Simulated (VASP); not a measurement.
A run of VASP 6.6.1 is set up as follows.

INCAR

```
ALGO     = Normal         # electronic algorithm
EDIFF    = 1E-6           # SCF threshold, eV
ENCUT    = 500            # plane-wave cutoff, eV
GGA      = CA             # functional
GGA_COMPAT= False        
ISIF     = 2              # what is computed and relaxed
ISMEAR   = 0              # smearing method
LASPH    = True           # aspherical terms in the spheres
LCHARG   = False          # write CHGCAR
LREAL    = False          # projectors in reciprocal space
LWAVE    = False          # write WAVECAR
NBANDS   = 19             # bands
NELM     = 120            # most SCF steps
PREC     = Accurate       # precision mode
SIGMA    = 0.1            # smearing width, eV
```

KPOINTS

```
k-points
0
Gamma
  15 15 8
```

Contents of POSCAR:

```
Zr
1.0
    3.1433764732      0.0000000000      0.0000000000
   -1.5716882366      2.7222438795      0.0000000000
    0.0000000000      0.0000000000      5.0918254655
Zr
2
Direct
    0.3333333333      0.6666666667      0.2500000000
    0.6666666667      0.3333333333      0.7500000000
```

Potentials or basis: VASP PAW LDA potentials, release 64 (Zr_sv).

Run with:

```sh
$ cat potpaw_LDA.64/Zr_sv/POTCAR > POTCAR
$ mpirun -np 1 vasp_std > vasp.out
```

Question: Predict the pressure.

Answer: 0.1 GPa.

Question: Estimate the band gap on the k mesh.

Answer: Zero (bands 12 and 13 overlap by 1.35 eV).

Stress tensor (GPa, compression positive):
```
0.04 0.00 0.00
0.00 0.04 0.00
0.00 0.00 0.12
```

The LDA single point behind this (2 atoms in its input) took 2.7 min (wall time) on one MPI rank of Intel Xeon 8481C. The host was shared, so the time is rough.
